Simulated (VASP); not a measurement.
# Si8O15 (a cell with a defect) in VASP: notebook, part 2 of 2

VASP 6.6.1. Earlier steps stand in the parts before.

## 4. Single point, PBE+D3(BJ)

INCAR reads:

```
PREC = Accurate ; ENCUT = 520
EDIFF = 1E-6 ; ISMEAR = 0
SIGMA = 0.02 ; LREAL = Auto
LASPH = True ; NELM = 80
ALGO = Normal ; ISIF = 2
LWAVE = False ; LCHARG = False
GGA = PE ; IVDW = 12
NBANDS = 78
```

KPOINTS reads:

```
Automatic mesh
0
Gamma
  2 2 2
```

POSCAR reads:

```
Si8O15
1.0
    0.0000000000      5.0462000000      4.4946000000
    4.0970000000      0.0000000000      4.4946000000
    4.0970000000      5.0462000000      0.0000000000
Si O
8 15
Direct
    0.2005854800      0.0515183780      0.9494830865
    0.2861926467      0.4482382259      0.0628157160
    0.8020802889      0.9494221807      0.0471313951
    0.2077059443      0.0450048642      0.4480922801
    0.7164717937      0.5403283665      0.4480355583
    0.7994505551      0.9522799660      0.5482560360
    0.3000487845      0.4543100016      0.5478791612
    0.6989894712      0.5483829313      0.9490783819
    0.3985867169      0.5190415481      0.2174851788
    0.2657034754      0.1570998886      0.6115532722
    0.3695167337      0.7137273815      0.5152030554
    0.4672281109      0.1126172591      0.1519167902
    0.0962538524      0.9932279702      0.2836302187
    0.2315366335      0.3473951958      0.8843372914
    0.1340303396      0.7880250158      0.9822456701
    0.9058127054      0.0185020278      0.7106370984
    0.7706038480      0.6513140090      0.1113193813
    0.8652165407      0.2150026112      0.0163369055
    0.9650116566      0.6153563405      0.6474105621
    0.5941238643      0.4819741200      0.7896819698
    0.7364602046      0.8463500566      0.3828315397
    0.6362843143      0.2840207184      0.4818794525
    0.5351823621      0.8859512205      0.8458300829
```

Potentials or basis: VASP PAW PBE potentials, release 64 (Si, O).

Run with:

```
$ cat potpaw_PBE.64/Si/POTCAR potpaw_PBE.64/O/POTCAR > POTCAR
$ mpirun -np 1 vasp_std > vasp.out
```

OUTCAR:

```text
PREC = Accurate
   ENCUT = 520
   EDIFF = 1E-6
   ISMEAR = 0
   LREAL = Auto
   LASPH = True
   NELM = 80
   ISIF = 2
   GGA = PE
   IVDW = 12
 IVDW          = 12

 ion  position               nearest neighbor table
   1  0.201  0.052  0.949-  14 1.76  15 1.77  23 1.78  13 1.78  18 1.82  10 1.84   3 2.71   7 2.72

   2  0.286  0.448  0.063-  14 1.78  15 1.79   9 1.83  20 1.83  12 1.83   4 2.66   8 2.76   5 3.05

[... 862 lines left out ...]
  -------------------------------------------------------------------------------------
  Total      -2.52402    -0.72463    -2.08348     0.07362    -1.04486     0.76536
  in kB     -21.75964    -6.24707   -17.96178     0.63470    -9.00774     6.59820
  external pressure =      -15.32 kB  Pullay stress =        0.00 kB

 VOLUME and BASIS-vectors are now :
 -----------------------------------------------------------------------------
  energy-cutoff  :      520.00
  volume of cell :      185.85
      direct lattice vectors                 reciprocal lattice vectors
     0.000000000  5.046200000  4.494600000    -0.122040517  0.099084460  0.111244605
     4.097000000  0.000000000  4.494600000     0.122040517 -0.099084460  0.111244605
     4.097000000  5.046200000  0.000000000     0.122040517  0.099084460 -0.111244605

 POSITION                                       TOTAL-FORCE (eV/Angst)
 -----------------------------------------------------------------------------------
      4.10110      5.80348      1.13311        -0.003108      0.034541     -0.003855
      2.09379      1.76117      3.30097        -0.007106     -0.030656      0.003126
      4.08288      4.28529      7.87230         0.001913     -0.029063     -0.001387
      2.02022      3.30929      1.13583         0.002645      0.016879      0.004393
      4.04933      5.87634      5.64881        -0.009570      0.037128     -0.002745
      6.14770      6.80080      7.87333         0.000513     -0.034857     -0.000830
[... 15 lines left out ...]
      3.13789      5.64248      4.13640        -0.006799     -0.000141     -0.007029
      7.09511      6.96886      6.38743         0.002816     -0.004017     -0.005624
 -----------------------------------------------------------------------------------
    total drift:                                0.000010      0.009635     -0.005802

  FREE ENERGIE OF THE ION-ELECTRON SYSTEM (eV)
  ---------------------------------------------------
  free  energy   TOTEN  =      -178.2126711186 eV

  energy  without entropy=     -178.2126711186  energy(sigma->0) =     -178.21267112
```

Run time: 5.2 min. Hardware: 1 thread of Intel Xeon Platinum 8259CL at 2.50GHz (Skylake/Cascade Lake), shared host; peak memory 0.35 GiB.

Results:

```
Free energy                : -178.2127 eV
Pressure                   : -1.5 GPa
Largest force              : 0.038 eV/Å
Band gap on the k mesh     : 3.12 eV
Dispersion energy per atom : -0.239 eV
```

Forces on the atoms (eV/Å):
```
Si  -0.003  0.035 -0.004
Si  -0.007 -0.031  0.003
Si   0.002 -0.029 -0.001
Si   0.003  0.017  0.004
Si  -0.010  0.037 -0.003
Si   0.001 -0.035 -0.001
Si   0.005 -0.018  0.007
Si   0.002  0.031 -0.002
O    0.002  0.002 -0.012
O    0.000 -0.010 -0.007
O    0.000 -0.005  0.003
O    0.005 -0.005  0.001
O    0.005  0.002  0.012
O    0.008  0.007  0.010
O   -0.003  0.012 -0.013
O    0.003  0.000 -0.004
O   -0.009 -0.001 -0.008
O    0.002 -0.007  0.005
O   -0.002  0.003  0.003
O    0.000 -0.006  0.002
O    0.001  0.006  0.016
O   -0.007  0.000 -0.007
O    0.003 -0.004 -0.006
```

Stress tensor (GPa, compression positive):
```
-2.18  0.06  0.66
 0.06 -0.62 -0.90
 0.66 -0.90 -1.80
```

Levels at points of the mesh, in eV from the valence-band top:
```
           k point  band 58  band 59  band 60  band 61  band 62  band 63  band 64  band 65
(0.00, 0.00, 0.00)    -2.01    -2.00    -1.76    -0.71     3.57     4.55     4.80     6.17
(0.50, 0.00, 0.00)    -2.14    -2.08    -1.95    -0.07     3.12     4.74     5.77     6.06
(0.50, 0.50, 0.50)    -2.13    -2.00    -1.98    -0.21     3.70     4.21     5.72     5.99
(0.00, 0.50, 0.00)    -2.10    -1.99    -1.95    -0.12     3.50     4.36     5.82     6.25
(0.00, 0.00, 0.50)    -2.14    -2.06    -1.97    -0.21     3.41     4.25     5.97     6.14
(0.50, 0.50, 0.00)    -2.07    -2.04    -1.95    -0.29     3.49     4.61     6.41     6.44
(0.50, 0.00, 0.50)    -2.33    -2.02    -1.80     0.00     3.39     4.31     5.89     5.99
(0.00, 0.50, 0.50)    -2.13    -1.99    -1.91    -0.16     3.39     4.54     6.30     6.46
```

Caveat: the k points lie up to 0.61 Å⁻¹ apart.

## 5. The runs side by side

| cell | gap on the mesh (eV) | pressure (GPa) | largest force (eV/Å) |
| --- | --- | --- | --- |
| as given, atomic positions A | 2.44 | 4.7 | 4.52 |
| as given, atomic positions B | 3.12 | -1.5 | 0.05 |
| as given, atomic positions C | 3.12 | -1.5 | 0.04 |

Alike in all rows: task single point; level PBE+D3(BJ); potentials or basis VASP PAW PBE potentials, release 64 (Si, O); no spin polarisation; k mesh 2 × 2 × 2; cutoff (eV) 520; smearing gaussian 0.02 eV.

Caveats: all runs use coarse meshes.

Absolute energies hang on the potentials; compare differences alone.
